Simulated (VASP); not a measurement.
Set up this calculation in VASP 6.6.1, as the native input.

* Task: single point
* Functional: PBE
* Potentials or basis: VASP PAW PBE potentials, release 64 (Ag, Ga_d, Se)
* Cutoff: 400 eV
* k mesh: 3 × 3 × 3
* Occupations: fermi-dirac, width 0.1 eV
* Spin: no spin polarisation
* Dipole correction: no
* Further INCAR settings: ALGO = Normal; EDIFF = 1e-06; NBANDS = 42

The structure of Ga2Ag2Se3 lies in POSCAR:

```
Ga2Ag2Se3
1.0
    0.0000000000      6.0491190000      0.0000002700
    6.0491190000      0.0000000000      0.0000002700
    3.0245597500      3.0245597500     -5.5093267300
Ag Ga Se
2 2 3
Direct
    0.0349008819      0.0931711854     -0.0162825641
    0.6841871718     -0.0105551534      0.4787421968
    0.5202954532      0.5995169067      0.0439640476
    0.1844069289      0.5890109713      0.6264457307
    0.5602500583      0.1730500380      0.1467753208
    0.9018068611      0.9077055713      0.7321763051
    0.1065660710      0.6489822476      0.2454073375
```

One way to write it, as run:

INCAR

```
SYSTEM = Ga2Ag2Se3
PREC = Accurate
ENCUT = 400
EDIFF = 1E-6
ISMEAR = -1
SIGMA = 0.1
LREAL = .False.
LASPH = .True.
NELM = 120
ALGO = Normal
ISIF = 2
LWAVE = .False.
LCHARG = .False.
GGA = PE
NBANDS = 42
GGA_COMPAT = .False.
```

KPOINTS

```
Automatic mesh
0
Gamma
  3 3 3
  0 0 0
```

Potentials or basis: VASP PAW PBE potentials, release 64 (Ag, Ga_d, Se).

Command:

```sh
$ cat potpaw_PBE.64/Ag/POTCAR potpaw_PBE.64/Ga_d/POTCAR potpaw_PBE.64/Se/POTCAR > POTCAR
$ mpirun -np 1 vasp_std > vasp.out
```

Results of the run:

```json
{
  "Pressure": "-1.2 GPa",
  "Largest force": "0.374 eV/Å",
  "Band gap on the k mesh": "1.24 eV"
}
```

It took 2.4 min on 1 thread of Intel Xeon 8481C, with other jobs on the host, peak memory 0.29 GiB.
